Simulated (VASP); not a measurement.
# Ti2O (P-3m1) in VASP: further runs, part 2 of 2

VASP 6.6.1.

## Step 4: Single point, r2SCAN+U (strain -0.040 along x and y, +0.000 along z)

Contents of POSCAR:

```
Ti2O
1.0
    2.8500620759      0.0000000000      0.0000000000
   -1.4250310380      2.4682261601      0.0000000000
    0.0000000000      0.0000000000      4.8887404327
Ti O
2 1
Direct
    0.6666666667      0.3333333333      0.2707615662
    0.3333333333      0.6666666667      0.7292384338
    0.0000000000      0.0000000000      0.0000000000
```

Contents of INCAR.step1:

```
SYSTEM = Ti2O
PREC = Accurate
ENCUT = 660
ISMEAR = 0
SIGMA = 0.15
LREAL = .FALSE.
LASPH = .TRUE.
NELM = 200
LMAXMIX = 4
LDAU = .TRUE.
LDAUTYPE = 2
LDAUL = 2 -1
LDAUU = 4 0
LDAUJ = 0 0
NBANDS = 22
GGA = PE
ALGO = Normal
EDIFF = 1E-5
LWAVE = .TRUE.
LCHARG = .FALSE.
GGA_COMPAT = .FALSE.
```

Contents of INCAR.step2:

```
SYSTEM = Ti2O
PREC = Accurate
ENCUT = 660
EDIFF = 1E-6
ISMEAR = 0
SIGMA = 0.15
LREAL = .FALSE.
LASPH = .TRUE.
NELM = 200
ALGO = Normal
ISIF = 2
LWAVE = .FALSE.
LCHARG = .FALSE.
LMAXMIX = 4
LDAU = .TRUE.
LDAUTYPE = 2
LDAUL = 2 -1
LDAUU = 4 0
LDAUJ = 0 0
LDAUPRINT = 1
METAGGA = R2SCAN
LMIXTAU = .TRUE.
NBANDS = 22
ISTART = 1
GGA_COMPAT = .FALSE.
```

Contents of KPOINTS:

```
Automatic mesh
0
G
  18 18 10
  0 0 0
```

Potentials or basis: VASP PAW PBE potentials, release 64 (Ti_sv, O).

Command:

```
> cat potpaw_PBE.64/Ti_sv/POTCAR potpaw_PBE.64/O/POTCAR > POTCAR
> cp INCAR.step1 INCAR
> mpirun -np 1 vasp_std > vasp.out
> cp INCAR.step2 INCAR
> mpirun -np 1 vasp_std > vasp.out
```

OUTCAR:

```text
SYSTEM = Ti2O
   PREC = Accurate
   ENCUT = 660
   EDIFF = 1E-6
   ISMEAR = 0
   LREAL = .FALSE.
   LASPH = .TRUE.
   NELM = 200
   ISIF = 2
   METAGGA = R2SCAN
   ISTART = 1

 ion  position               nearest neighbor table
   1  0.667  0.333  0.271-   3 2.11   3 2.11   3 2.11   2 2.78   2 2.78   2 2.78
   2  0.333  0.667  0.729-   3 2.11   3 2.11   3 2.11   1 2.78   1 2.78   1 2.78
   3  0.000  0.000  0.000-   1 2.11   2 2.11   1 2.11   2 2.11   1 2.11   2 2.11

  LATTYP: Found a hexagonal cell.
 ALAT       =     2.8500620759
 C/A-ratio  =     1.7153101590

  Lattice vectors:

 A1 = (   2.8500620759,   0.0000000000,   0.0000000000)
 A2 = (  -1.4250310380,   2.4682261601,   0.0000000000)
 A3 = (   0.0000000000,   0.0000000000,   4.8887404327)

Analysis of symmetry for initial positions (statically):
=====================================================================
 Subroutine PRICEL returns:
 Original cell was already a primitive cell.

 Routine SETGRP: Setting up the symmetry group for a
 hexagonal supercell.

 Subroutine GETGRP returns: Found 12 space group operations
[... 229 lines left out ...]
 Free energy of the ion-electron system (eV)
  ---------------------------------------------------
  ext. energy  EPLUGINS =         0.00000000
  ---------------------------------------------------
  free energy    TOTEN  =       -31.66545541 eV

  energy without entropy =      -31.65345351  energy(sigma->0) =      -31.65945446

 E-fermi :  11.4225     XC(G=0): -13.5075

 val. band max:       11.4193816999   @ k =   0.2778   0.1111   0.4000
 cond. band min:      11.4278938963   @ k =   0.3333   0.1111   0.3000
 fundamental gap:      0.0085121964
 Fermi energy:        11.4224607789

 k-point     1 :       0.0000    0.0000    0.0000
  band No.  band energies     occupation
      1     -49.3108      2.00000
      2     -49.1756      2.00000
      3     -24.9624      2.00000
      4     -24.1572      2.00000
      5     -24.1159      2.00000
      6     -24.1159      2.00000
[... 589 lines left out ...]
     21      15.0994      0.00000
     22      15.2775      0.00000

 [... further k-points ...]
[... 5 lines left out ...]
  --------------------------------------------------------------------------------------
  -------------------------------------------------------------------------------------
  Total        6.1887464      6.1887464      3.5126802     -0.0000000      0.0000000      0.0000000
  in kB      288.3214941    288.3214941    163.6488459     -0.0000000      0.0000000      0.0000000
  external PRESSURE =     246.7639447 kB  Pullay stress =       0.0000000 kB

 VOLUME and BASIS-vectors are now :
 -----------------------------------------------------------------------------
  energy-cutoff  :      660.00
  volume of cell :       34.39
      direct lattice vectors                 reciprocal lattice vectors
     2.850062076  0.000000000  0.000000000     0.350869551  0.202574630  0.000000000
    -1.425031038  2.468226160  0.000000000     0.000000000  0.405149259  0.000000000
     0.000000000  0.000000000  4.888740433     0.000000000  0.000000000  0.204551666

 POSITION                                       TOTAL-FORCE (eV/Angst)
 -----------------------------------------------------------------------------------
      1.42503      0.82274      1.32368         0.000000      0.000000      0.484719
     -0.00000      1.64548      3.56506         0.000000      0.000000     -0.484719
      0.00000      0.00000      0.00000        -0.000000      0.000000      0.000000
 -----------------------------------------------------------------------------------
    total drift:                                0.000000      0.000000     -0.000000

  FREE ENERGIE OF THE ION-ELECTRON SYSTEM (eV)
  ---------------------------------------------------
  free  energy   TOTEN  =       -31.6654554070 eV

  energy  without entropy=      -31.6534535063  energy(sigma->0) =      -31.65945446
```

Run time: 19 min. Hardware: 1 thread of Oxide Virtual Turin-like, shared host; peak memory 0.39 GiB.

What came out:

- Free energy: -31.6655 eV
- Pressure: 24.7 GPa
- Largest force: 0.485 eV/Å
- Band gap on the k mesh: zero (bands 15 and 16 overlap by 1.15 eV)

Forces in eV/Å, atoms in the order of the input:
```
Ti   0.000  0.000  0.485
Ti   0.000  0.000 -0.485
O    0.000  0.000  0.000
```

Stress tensor (GPa, compression positive):
```
28.83  0.00  0.00
 0.00 28.83  0.00
 0.00  0.00 16.36
```

Eigenvalues of the final occupation matrices:
```csv
site,spin,trace,eigenvalues
site 1 d,1,0.91,0.14 0.14 0.21 0.21 0.22
site 1 d,2,0.91,0.14 0.14 0.21 0.21 0.22
site 2 d,1,0.91,0.14 0.14 0.21 0.21 0.22
site 2 d,2,0.91,0.14 0.14 0.21 0.21 0.22
```

Caveat: the cell differs from its parent crystal (strain -0.040 along x and y, +0.000 along z); the stress differs along the axes, from 16 to 29 GPa; the PAW data sets were made with another functional, which shifts forces and pressure a little; U without spin polarisation on a metal has little footing.

## Step 5: Single point, r2SCAN+U (strain -0.080 along x and y, -0.080 along z)

Contents of POSCAR:

```
Ti2O
1.0
    2.7313094894      0.0000000000      0.0000000000
   -1.3656547447      2.3653834034      0.0000000000
    0.0000000000      0.0000000000      4.4976411981
Ti O
2 1
Direct
    0.6666666667      0.3333333333      0.2707615662
    0.3333333333      0.6666666667      0.7292384338
    0.0000000000      0.0000000000      0.0000000000
```

Contents of INCAR.step1:

```
SYSTEM = Ti2O
  ALGO = Normal
  EDIFF = 1E-5
  ENCUT = 660
  GGA = PE
  GGA_COMPAT = .False.
  ISMEAR = 0
  LASPH = .True.
  LCHARG = .False.
  LDAU = .True.
  LDAUJ = 0 0
  LDAUL = 2 -1
  LDAUTYPE = 2
  LDAUU = 4 0
  LMAXMIX = 4
  LREAL = .False.
  LWAVE = .True.
  NBANDS = 22
  NELM = 200
  PREC = Accurate
  SIGMA = 0.15
```

Contents of INCAR.step2:

```
SYSTEM = Ti2O
  ALGO = Normal
  EDIFF = 1E-6
  ENCUT = 660
  GGA_COMPAT = .False.
  ISIF = 2
  ISMEAR = 0
  ISTART = 1
  LASPH = .True.
  LCHARG = .False.
  LDAU = .True.
  LDAUJ = 0 0
  LDAUL = 2 -1
  LDAUPRINT = 1
  LDAUTYPE = 2
  LDAUU = 4 0
  LMAXMIX = 4
  LMIXTAU = .True.
  LREAL = .False.
  LWAVE = .False.
  METAGGA = R2SCAN
  NBANDS = 22
  NELM = 200
  PREC = Accurate
  SIGMA = 0.15
```

Contents of KPOINTS:

```
k-points
0
Gamma
  18 18 10
  0 0 0
```

Command:

```
> cat potpaw_PBE.64/Ti_sv/POTCAR potpaw_PBE.64/O/POTCAR > POTCAR
> cp INCAR.step1 INCAR
> mpirun -np 1 vasp_std > vasp.out
> cp INCAR.step2 INCAR
> mpirun -np 1 vasp_std > vasp.out
```

Run time: 33 min. Hardware: 1 thread of Oxide Virtual Turin-like, shared host; peak memory 0.34 GiB.

It converged, with:

```
Free energy            : -29.9043 eV
Pressure               : 90.8 GPa
Largest force          : 0.883 eV/Å
Band gap on the k mesh : zero (bands 15 and 16 overlap by 1.30 eV)
```

Forces on the atoms (eV/Å):
```
Ti   0.000  0.000  0.883
Ti   0.000  0.000 -0.883
O    0.000  0.000  0.000
```

Stress tensor (GPa, compression positive):
```
90.37  0.00  0.00
 0.00 90.37  0.00
 0.00  0.00 91.70
```

Levels at points of the mesh, in eV from the Fermi level:
```
           k point  band 11  band 12  band 13  band 14  band 15  band 16  band 17  band 18  band 19  band 20
(0.00, 0.00, 0.00)    -7.72    -7.72    -4.50    -0.63     0.13     0.74     0.74     1.59     1.59     1.98
(0.50, 0.00, 0.00)    -8.91    -8.26    -3.68    -1.88    -0.73     1.54     2.65     4.09     4.10     4.31
(0.00, 0.00, 0.50)    -7.81    -7.81    -2.59    -2.45     0.33     0.33     1.52     2.69     2.69     3.19
(0.50, 0.00, 0.50)    -8.92    -8.15    -2.27    -1.84    -0.80    -0.67     1.52     4.14     4.17     4.28
```

Eigenvalues of the final occupation matrices:
```tsv
site	spin	trace	eigenvalues
site 1 d	1	1.02	0.16 0.16 0.23 0.23 0.24
site 1 d	2	1.02	0.16 0.16 0.23 0.23 0.24
site 2 d	1	1.02	0.16 0.16 0.23 0.23 0.24
site 2 d	2	1.02	0.16 0.16 0.23 0.23 0.24
```

Caveat: the cell differs from its parent crystal (strain -0.080 along x and y, -0.080 along z); the cell stands under pressure; the PAW data sets were made with another functional, which shifts forces and pressure a little; U without spin polarisation on a metal has little footing.

## Step 6: The runs side by side

```tsv
cell	gap on the mesh (eV)	pressure (GPa)	largest force (eV/Å)
a = 3.206, b = 3.206, c = 4.889 Å, angles 90.0, 90.0, 120.0°, 3 atoms	none	-18.7	0.44
a = 3.088, b = 3.088, c = 4.889 Å, angles 90.0, 90.0, 120.0°, 3 atoms	none	-8.8	0.21
a = 2.850, b = 2.850, c = 4.889 Å, angles 90.0, 90.0, 120.0°, 3 atoms	none	24.7	0.48
a = 2.731, b = 2.731, c = 4.498 Å, angles 90.0, 90.0, 120.0°, 3 atoms	none	90.8	0.88
```

Alike in all rows: task single point; level r2SCAN+U; potentials or basis VASP PAW PBE potentials, release 64 (Ti_sv, O); no spin polarisation; Ti d U = 4.0 eV; k mesh 18 × 18 × 10; cutoff (eV) 660; smearing gaussian 0.15 eV.

Caveats: the PAW data sets were made with another functional, which shifts forces and pressure a little; U without spin polarisation on a metal has little footing; the stress differs along the axes, from -24 to -8 GPa (at least some runs); the stress differs along the axes, from -12 to -3 GPa (at least some runs); the stress differs along the axes, from 16 to 29 GPa (at least some runs); the cell stands under pressure (at least some runs).

Total energies depend on the potentials used, so only differences within one code and one set of settings carry meaning.
